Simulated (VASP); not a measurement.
Set up this calculation in VASP 6.6.1, as the native input.

- Task: relaxation of cell and atoms
- Functional: PBE
- Potentials or basis: VASP PAW PBE potentials, release 64 (Co, Si)
- Cutoff: 600 eV
- k mesh: 15 × 15 × 15
- Occupations: fermi-dirac, width 0.08 eV
- Spin: no spin polarisation
- Target pressure: 68 GPa
- Dipole correction: no
- Further INCAR settings: ALGO = Normal; EDIFF = 1e-06; IBRION = 2; EDIFFG = -0.005; NSW = 60; ISIF = 3

The structure of CoSi (CsCl type) lies in POSCAR:

```
CoSi
1.0
    2.6648684991      0.0000000000      0.0000000000
    0.0000000000      2.6648684991      0.0000000000
    0.0000000000      0.0000000000      2.6648684991
Co Si
1 1
Direct
    0.0000000000      0.0000000000      0.0000000000
    0.5000000000      0.5000000000      0.5000000000
```

The input as run:

INCAR

```
PREC = Accurate
ENCUT = 600
EDIFF = 1E-6
ISMEAR = -1
SIGMA = 0.08
LREAL = False
LASPH = True
NELM = 60
ALGO = Normal
ISIF = 3
LWAVE = False
LCHARG = False
GGA = PE
IBRION = 2
NSW = 60
EDIFFG = -0.005
PSTRESS = 680.0
```

KPOINTS

```
Automatic mesh
0
Gamma
  15 15 15
```

Potentials or basis: VASP PAW PBE potentials, release 64 (Co, Si).

Command:

```console
$ cat potpaw_PBE.64/Co/POTCAR potpaw_PBE.64/Si/POTCAR > POTCAR
$ mpirun -np 1 vasp_std > vasp.out
```

Results of the run:

* Relaxed volume: 8.79 Å³/atom
* Relaxed cell: a = 2.600 Å, b = 2.600 Å, c = 2.600 Å, α = 90.00°, β = 90.00°, γ = 90.00°
* Space group after relaxing (to 0.1 Å): Pm-3m (No. 221)
* Energy change on relaxing (the run minimises the enthalpy): +214.5 meV/atom
* Ionic steps: 7
* Pressure after relaxing: 68.0 GPa
* Band gap on the k mesh: zero (an odd number of electrons rules out a gap without spin polarisation)

Caveat: the cell is relaxed towards a set pressure, so the run minimises the enthalpy, not the energy; the run has no spin polarisation.

Wall time 120 s on 1 thread of Intel(R) Xeon(R) Platinum 8175M CPU @ 2.50GHz (Skylake/Cascade Lake) (shared host), peak memory 0.17 GiB.
